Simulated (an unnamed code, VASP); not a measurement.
**Pt4C: VASP beside the unnamed code**

```xyz
5
Lattice="2.7704 0.0000 0.0000 0.0000 3.9179 0.0000 0.0000 0.0000 21.0970" Properties=species:S:1:pos:R:3 pbc="T T T"
Pt    1.3852    1.9590    4.0000
Pt    0.0000    0.0000    5.3852
Pt    1.3852    1.9590    6.8697
Pt    0.0000    0.0000    8.0970
C     0.0000    0.0000   10.3670
```

Alike in both runs: task single point; functional PBEsol; k mesh 10 × 7 × 1; occupations gaussian, width 0.1 eV; collinear spin.

|  | VASP | unnamed code |
| --- | --- | --- |
| version | VASP 6.6.1 | unnamed code |
| potentials or method | VASP PAW PBE potentials, release 64 (Pt, C) | scalar-relativistic, plane waves, PAW |
| plane-wave cutoff (eV) | 520 | 420 |
| valence electrons in the cell | 44 | 76 |

|  | VASP | unnamed code | unnamed code less VASP |
| --- | --- | --- | --- |
| gap on the k mesh at the Fermi level (eV) | none | none | - |
| rms of the force components (eV/Å) | 1.645 | 1.654 | +0.0086 |
| net moment per atom (μB) | 0.00 | 0.00 | 0.000 |
| work function, face that differs most (eV) | 6.22 | 6.22 | +0.005 |

VASP's potentials were made for PBE, not for PBEsol, and the unnamed code warns of the same on its side. Atom by atom the forces differ by 0.011 eV/Å (rms over components). A gap of «none» marks a metal or a gap that the smearing closes. VASP's potentials hold 44 valence electrons a cell and the unnamed code's 76, so a difference there can come from the potentials and not from the codes. The unnamed code's warnings: seeded moment not kept, xc potential rough in thin density.

Spin-orbit coupling is off throughout.

Cost of the runs:

|  | VASP | unnamed code |
| --- | --- | --- |
| wall time | not given | 80 s |
| run on | 1 core | 1 thread |
| processor | virtual AMD Turin | Arm Neoverse V2 |
| launch command | `mpirun -np 1 vasp_std > vasp.out` | `dft run input.yaml --threads 1 --pin off --max-ram 3072MiB --backend cpu --events-out ev --progress --plain --runs-dir out` |

Each run was timed once on a shared host, so it is rough. A run may also have computed things that aren't shown. The unnamed code was a development build.
